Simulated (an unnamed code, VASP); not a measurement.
BP: VASP beside the unnamed code

```
B P
1.0
     0.00000    2.26607    2.26607
     2.26607    0.00000    2.26607
     2.26607    2.26607    0.00000
B P
1 1
Direct
  0.00000 0.00000 0.00000
  0.75000 0.75000 0.75000
```

Alike in both runs: task relaxation of cell and atoms; functional LDA; k mesh 8 × 8 × 8; occupations gaussian, width 0.02 eV; no spin polarisation.

|  | VASP | unnamed code |
| --- | --- | --- |
| version | VASP 6.6.1 | unnamed code |
| potentials or method | VASP PAW LDA potentials, release 64 (B, P), cutoff 500 eV | scalar-relativistic, plane waves, PAW |
| valence electrons in the cell | 8 | 8 |

|  | VASP | unnamed code | unnamed code less VASP |
| --- | --- | --- | --- |
| gap on the k mesh at the Fermi level, each at its own relaxed structure (eV) | 1.18 | 1.18 | -0.001 |
| relaxed volume (Å³/atom) | 11.31 | 11.32 | +0.007 |
| relaxed cell length with the largest relative difference (Å) | 3.175 | 3.175 | +0.0007 |

LDA's correlation is that of Perdew and Zunger in VASP and of Perdew and Wang (1992) in the unnamed code.

How long it took:

|  | VASP | unnamed code |
| --- | --- | --- |
| wall time | not given | 1.9 s |
| run on | 1 core | 4 threads |
| processor | Intel Xeon 8259CL | Intel Xeon Platinum 8488C (Sapphire Rapids) |
| launch command | `mpirun -np 1 vasp_std > vasp.out` | `dft run input.yaml --threads 4 --pin off --max-ram 10240MiB --backend cpu --events-out ev --progress --plain --runs-dir out` |

Each time is that of a single run on a host shared with other jobs, which can slow it. The unnamed code's time covers its whole relaxation, of 7 steps. The unnamed code was a development build. These times show the scale of the cost.
